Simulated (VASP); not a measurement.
Set up this calculation in VASP 6.6.1, as the native input.

| Property | Result |
| --- | --- |
| Task | single point |
| Functional | PBE |
| Dispersion | D3(BJ) |
| Potentials or basis | VASP PAW PBE potentials, release 64 (In_d, As) |
| Cutoff | 400 eV |
| k mesh | 6 × 6 × 1 |
| Occupations | gaussian, width 0.05 eV |
| Spin | no spin polarisation |
| Dipole correction | yes |
| Further INCAR settings | ALGO = Normal; EDIFF = 1e-06; NBANDS = 26; NELMDL = -8 |

The structure of InAs lies in POSCAR:

```
InAs
1.0
    4.3353545871      0.0000000000      0.0000000000
   -2.1676772936      3.7545272069      0.0000000000
    0.0000000000      0.0000000000     18.8390631830
In As
2 2
Direct
    0.3333333333      0.6666666667      0.2830836547
    0.8888888889      0.7777777778      0.4595009564
    0.6666666666      0.3333333333      0.2388653807
    0.5555555556      1.1111111111      0.4013788278
```

This cell differs from its parent crystal: layers slid over each other, then relaxed in part.

One way to write it, as run:

INCAR

```
SYSTEM = InAs
ALGO = Normal
DIPOL = 0.5 0.5 0.346
EDIFF = 1E-6
ENCUT = 400
GGA = PE
GGA_COMPAT = .False.
IDIPOL = 3
ISIF = 2
ISMEAR = 0
IVDW = 12
LASPH = .True.
LCHARG = .True.
LDIPOL = .True.
LELF = .True.
LREAL = .False.
LVACPOTAV = .True.
LVHAR = .True.
LWAVE = .False.
NBANDS = 26
NELM = 120
NELMDL = -8
PREC = Accurate
SIGMA = 0.05
```

KPOINTS

```
k-points
0
Gamma
  6 6 1
  0 0 0
```

Potentials or basis: VASP PAW PBE potentials, release 64 (In_d, As).

Launch:

```sh
$ cat potpaw_PBE.64/In_d/POTCAR potpaw_PBE.64/As/POTCAR > POTCAR
$ mpirun -np 1 vasp_std > vasp.out
```

Results of the run:

| Property | Result |
| --- | --- |
| Largest force | 0.327 eV/Å |
| Band gap on the k mesh | 0.07 eV (least direct gap 0.27 eV) |
| Dispersion energy per atom | -0.221 eV |

Caveat: the cell differs from its parent crystal (layers slid over each other, then relaxed in part); semilocal functionals underestimate gaps, and a narrow one can read as zero; spin-orbit coupling is left out, which moves the levels of the heavy elements.

It took 90 s on 1 thread of Intel Xeon 8481C (shared host), peak memory 0.34 GiB.
